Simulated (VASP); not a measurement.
Write the native input for VASP 6.6.1 that does the following.

```yaml
Task: relaxation of cell and atoms
Functional: PBE
Potentials_or_basis: VASP PAW PBE potentials, release 64 (Si, Ge_d)
Cutoff: 500 eV
k_mesh: 10 × 10 × 6
Occupations: gaussian, width 0.02 eV
Spin: no spin polarisation
Dipole_correction: no
Further_INCAR_settings: ALGO = Normal; EDIFF = 1e-07; IBRION = 2; EDIFFG = -0.01; NSW = 100; ISIF = 3
```

The structure of Si3Ge lies in POSCAR:

```
Si3Ge
1.0
    3.9157765130      0.0000000000      0.0000000000
    0.0000000000      3.9157765130      0.0000000000
    0.0000000000      0.0000000000      5.5214465675
Si Ge
3 1
Direct
    0.0000000000      0.5000000000      0.7440854079
    0.5000000000      0.0000000000      0.2559145921
    0.5000000000      0.5000000000      0.5000000000
    0.0000000000      0.0000000000      0.0000000000
```

These files were run (other wordings do the same):

INCAR

```
PREC = Accurate ; ENCUT = 500
EDIFF = 1E-7 ; ISMEAR = 0
SIGMA = 0.02 ; LREAL = False
LASPH = True ; NELM = 120
ALGO = Normal ; ISIF = 3
LWAVE = False ; LCHARG = False
GGA = PE ; IBRION = 2
NSW = 100 ; EDIFFG = -0.01
GGA_COMPAT = False ; NELMIN = 4
```

KPOINTS

```
Automatic mesh
0
Gamma
  10 10 6
```

Potentials or basis: VASP PAW PBE potentials, release 64 (Si, Ge_d).

The run is started by

```console
$ cat potpaw_PBE.64/Si/POTCAR potpaw_PBE.64/Ge_d/POTCAR > POTCAR
$ mpirun -np 1 vasp_std > vasp.out
```

It gave:

* Relaxed volume: 21.14 Å³/atom
* Relaxed cell: a = 3.910 Å, b = 3.910 Å, c = 5.531 Å, α = 90.00°, β = 90.00°, γ = 90.00°
* Space group after relaxing (to 0.1 Å): P-4m2 (No. 115)
* Energy gained by relaxing: 0.0 meV/atom
* Ionic steps: 4
* Pressure after relaxing: 0.0 GPa
* Band gap on the k mesh: 0.38 eV (least direct gap 0.68 eV)

Run time: 2.9 min on 1 thread of Intel(R) Xeon(R) Platinum 8488C (Sapphire Rapids), with other jobs on the host, peak memory 0.25 GiB.
